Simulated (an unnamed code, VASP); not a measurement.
GaGe3 in VASP and in the unnamed code

INCAR

```
ALGO = Normal
EDIFF = 1E-6
ENCUT = 520
GGA = PE
ISIF = 2
ISMEAR = -1
LASPH = T
LCHARG = F
LREAL = F
LWAVE = F
NBANDS = 65
NELM = 60
PREC = Accurate
SIGMA = 0.05
```

KPOINTS

```
k-points
0
Gamma
  5 5 5
```

The input POSCAR:

```
GaGe3
1.0
    5.9850359054      0.0000000000      0.0000000000
   -2.9925179527      5.1831931366      0.0000000000
    0.0000000000      0.0000000000      5.0349520000
Ge Ga
6 2
Direct
    0.1635615050      0.3271230100      0.2500000000
    0.1635615050      0.8364384950      0.2500000000
    0.6728769900      0.8364384950      0.2500000000
    0.8364384950      0.6728769900      0.7500000000
    0.8364384950      0.1635615050      0.7500000000
    0.3271230100      0.1635615050      0.7500000000
    0.3333333333      0.6666666667      0.7500000000
    0.6666666667      0.3333333333      0.2500000000
```

File input.yaml:

```yaml
crystal:
  lattice:
    - [5.9850359054, 0.0, 0.0]
    - [-2.9925179527, 5.1831931366, 0.0]
    - [0.0, 0.0, 5.034952]
  atoms:
    - { symbol: Ge, position: [0.163561505, 0.32712301, 0.25] }
    - { symbol: Ge, position: [0.163561505, 0.836438495, 0.25] }
    - { symbol: Ge, position: [0.67287699, 0.836438495, 0.25] }
    - { symbol: Ge, position: [0.836438495, 0.67287699, 0.75] }
    - { symbol: Ge, position: [0.836438495, 0.163561505, 0.75] }
    - { symbol: Ge, position: [0.32712301, 0.163561505, 0.75] }
    - { symbol: Ga, position: [0.3333333333, 0.6666666667, 0.75] }
    - { symbol: Ga, position: [0.6666666667, 0.3333333333, 0.25] }
hamiltonian:
  xc: pbe
  pseudopotentials: { kind: paw }
kpoints:
  mp_grid: { grid: [5, 5, 5] }
scf:
  occupations: { method: fermi_dirac, width: 0.05 }
output:
  forces: true
  stress: true
  eigenvalues: true
  write_density: true
  write_potential: true
  elf: true
  volumetric_format: npy
```

Alike in both runs: task single point; functional PBE; k mesh 5 × 5 × 5; occupations fermi-dirac, width 0.05 eV; no spin polarisation.

```csv
,VASP,unnamed code
version,VASP 6.6.1,unnamed code
potentials or method,"VASP PAW PBE potentials, release 64 (Ge_d, Ga_d)",unnamed-code PAW
plane-wave cutoff (eV),520,420
valence electrons in the cell,110,110
```

```tsv
	VASP	unnamed code	unnamed code less VASP
gap on the k mesh at the Fermi level (eV)	none	none	-
pressure (GPa)	-0.8	-0.8	0.00
traceless stress, the component that is largest in VASP (GPa)	0.08	0.08	+0.003
rms of the force components (eV/Å)	0.089	0.088	-0.0010
```

Atom by atom the forces differ by 0.001 eV/Å (rms over components). A gap of «none» marks a metal or a gap that the smearing closes.

Cost of the runs:

- unnamed code: 2.7 s of wall time on 4 threads of an Arm Neoverse V2, started by `dft run input.yaml --threads 4 --pin off --max-ram 10240MiB --backend cpu --events-out ev --progress --plain --runs-dir out`.

Each run was timed once on a host shared with other jobs, which can slow it. A run may also have computed things that aren't shown. The unnamed code was a development build. These times show the scale of the cost.
